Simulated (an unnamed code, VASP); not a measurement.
## GaN: VASP beside the unnamed code

Contents of INCAR:

```
PREC = Accurate ; ENCUT = 520
EDIFF = 1E-7 ; ISMEAR = 0
SIGMA = 0.05 ; LREAL = F
LASPH = T ; NELM = 100
ALGO = Normal ; ISIF = 2
LWAVE = F ; LCHARG = F
GGA = PE ; NBANDS = 16
```

File KPOINTS:

```
Automatic mesh
0
Gamma
  10 10 10
```

File POSCAR:

```
GaN
1.0
    0.0000000000      2.2742384928      2.2742384928
    2.2742384928      0.0000000000      2.2742384928
    2.2742384928      2.2742384928      0.0000000000
Ga N
1 1
Direct
    0.0000000000      0.0000000000      0.0000000000
    0.8489342150      0.8489342150      0.5811087307
```

Input for the unnamed code:

```yaml
crystal:
  lattice:
    - [0.0, 2.2742384928, 2.2742384928]
    - [2.2742384928, 0.0, 2.2742384928]
    - [2.2742384928, 2.2742384928, 0.0]
  atoms:
    - { symbol: Ga, position: [0.0, 0.0, 0.0] }
    - { symbol: "N", position: [0.848934215, 0.848934215, 0.5811087307] }
basis:
  ecutwfc: 420
kpoints:
  mp_grid: { grid: [10, 10, 10] }
hamiltonian:
  xc: pbe
scf:
  occupations: { method: gaussian, width: 0.05 }
output:
  forces: true
  stress: true
  eigenvalues: true
```

Alike in both runs: task single point; functional PBE; k mesh 10 × 10 × 10; occupations gaussian, width 0.05 eV; no spin polarisation.

```csv
,VASP,unnamed code
version,VASP 6.6.1,unnamed code
potentials or method,"VASP PAW PBE potentials, release 64 (Ga_d, N), cutoff 520 eV","scalar-relativistic, plane waves, PAW"
valence electrons in the cell,18,18
```

VASP gave:

* gap on the k mesh at the Fermi level (eV): 1.28
* least direct gap on the mesh (eV): 1.28
* rms of the force components (eV/Å): 7.708

Problem. Which values does the unnamed code return?

Solution. gap on the k mesh at the Fermi level (eV): 1.28; least direct gap on the mesh (eV): 1.28; rms of the force components (eV/Å): 7.874.

Atom by atom the forces differ by 0.166 eV/Å (rms over components). With one functional, cell and mesh, what is left measures potentials, basis and numerics.

Cost of the runs:

- unnamed code: 4 s of wall time on 2 threads of an Arm Neoverse V2, started by `dft run input.yaml --threads 2 --pin off --max-ram 5120MiB --backend cpu --events-out ev --progress --plain --runs-dir out`.

Each time is that of a single run on a shared host, so it is rough. A run may also have computed things that aren't shown. The unnamed code was a development build. These times show the scale of the cost.
